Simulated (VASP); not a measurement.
Crystal: CdGe3.

```
CELL_PARAMETERS angstrom
4.61000 0.00000 0.00000
0.00000 4.61000 0.00000
0.00000 0.00000 4.61000
ATOMIC_POSITIONS crystal
Cd 0.00000 0.00000 0.00000
Ge 0.00000 0.50000 0.50000
Ge 0.50000 0.00000 0.50000
Ge 0.50000 0.50000 0.00000
```

```yaml
Program: VASP 6.6.1
Task: relaxation of cell and atoms
Functional: PBE
Potentials_or_basis: VASP PAW PBE potentials, release 64 (Cd, Ge_d)
Cutoff: 500 eV
k_mesh: 4 × 4 × 4
Occupations: fermi-dirac, width 0.05 eV
Spin: no spin polarisation
```

At the start: pressure -7.0 GPa; volume 24.49 Å³/atom.

Q: How do energy, volume and symmetry change on relaxing?

A: Over 3 steps the energy falls by 96.8 meV/atom and the volume is 20.61 Å³/atom (-15.8 %); space group Pm-3m (No. 221, to 0.1 Å) before and after.

The path:
```csv
step,energy change (eV),largest force (eV/Å),pressure (GPa),volume (Å³)
1,0.0000,0.0000,-7.04,97.97
2,-0.3849,0.0000,-0.70,83.49
3,-0.3873,0.0000,-0.06,82.45
```

Final structure:
```xyz
4
Lattice="4.3525 0.0000 0.0000 0.0000 4.3525 0.0000 0.0000 0.0000 4.3525" Properties=species:S:1:pos:R:3 pbc="T T T"
Cd    0.0000    0.0000    0.0000
Ge    0.0000    2.1762    2.1762
Ge    2.1762    0.0000    2.1762
Ge    2.1762    2.1762    0.0000
```

Caveat: the volume moved by over 15 % at a fixed basis, so the end points are rough.

Run time: the PBE cell relaxation behind this (4 atoms in its input) needed 1.9 min of wall time on one MPI rank of Intel Xeon 8481C. Launch command: `mpirun -np 1 vasp_std > vasp.out`. The host was shared with other jobs.
